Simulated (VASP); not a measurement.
## Ge: single point with PBE-based screened hybrid with 40 % exact exchange

The system is Ge.

```
Ge
1.0
     4.05040    0.00000    0.00000
    -2.02520    3.50775    0.00000
     0.00000    0.00000   10.99336
Ge
4
Direct
  0.66667 0.33333 0.41485
  0.33333 0.66667 0.91485
  0.00000 0.00000 0.47745
  0.00000 0.00000 0.97745
```

```yaml
Program: VASP 6.6.1
Task: single point
Functional: PBE-based screened hybrid with 40 % exact exchange
Potentials_or_basis: VASP PAW PBE potentials, release 64 (Ge_d)
Cutoff: 520 eV
k_mesh: 4 × 4 × 2
Occupations: fermi-dirac, width 0.05 eV
Spin: no spin polarisation
Dipole_correction: no
Grid_for_exact_exchange_PRECFOCK: Normal
Share_of_exact_exchange: 0.4
Further_INCAR_settings: ALGO = Normal; EDIFF = 1e-06; NBANDS = 36
Screening_parameter: 0.2 1/Å
```

The pressure is -2.2 GPa and the largest force is 0.327 eV/Å. The band gap on the k mesh is 1.91 eV (least direct gap 2.23 eV).

Forces on the atoms (eV/Å):
```
Ge   0.000  0.000  0.327
Ge   0.000  0.000  0.327
Ge   0.000  0.000 -0.327
Ge   0.000  0.000 -0.327
```

Stress tensor (GPa, compression positive):
```
-2.91  0.00  0.00
 0.00 -2.91  0.00
 0.00  0.00 -0.71
```

Levels at points of the mesh, in eV from the valence-band top:
| k point | band 24 | band 25 | band 26 | band 27 | band 28 | band 29 | band 30 | band 31 | band 32 | band 33 |
| --- | --- | --- | --- | --- | --- | --- | --- | --- | --- | --- |
| (0.00, 0.00, 0.00) | -3.00 | -0.05 | -0.05 | -0.04 | -0.04 | 2.22 | 2.39 | 3.10 | 5.65 | 5.65 |
| (0.50, 0.00, 0.00) | -7.84 | -1.77 | -1.74 | -0.56 | -0.32 | 1.91 | 2.19 | 3.23 | 3.30 | 6.59 |
| (0.00, 0.00, 0.50) | -3.31 | -0.04 | -0.04 | -0.04 | -0.04 | 2.25 | 2.25 | 4.25 | 4.25 | 5.67 |
| (0.50, 0.00, 0.50) | -7.85 | -1.75 | -1.75 | -0.43 | -0.43 | 1.99 | 1.99 | 3.27 | 3.27 | 7.26 |

It took 24 min on 4 MPI ranks on Oxide Virtual Turin-like Processor, with other jobs on the host, peak memory 0.4 GiB a rank.

Caveat: the k points lie up to 0.45 Å⁻¹ apart; the PAW data sets were made with another functional, which shifts forces and pressure a little. A k mesh can miss the band edges.
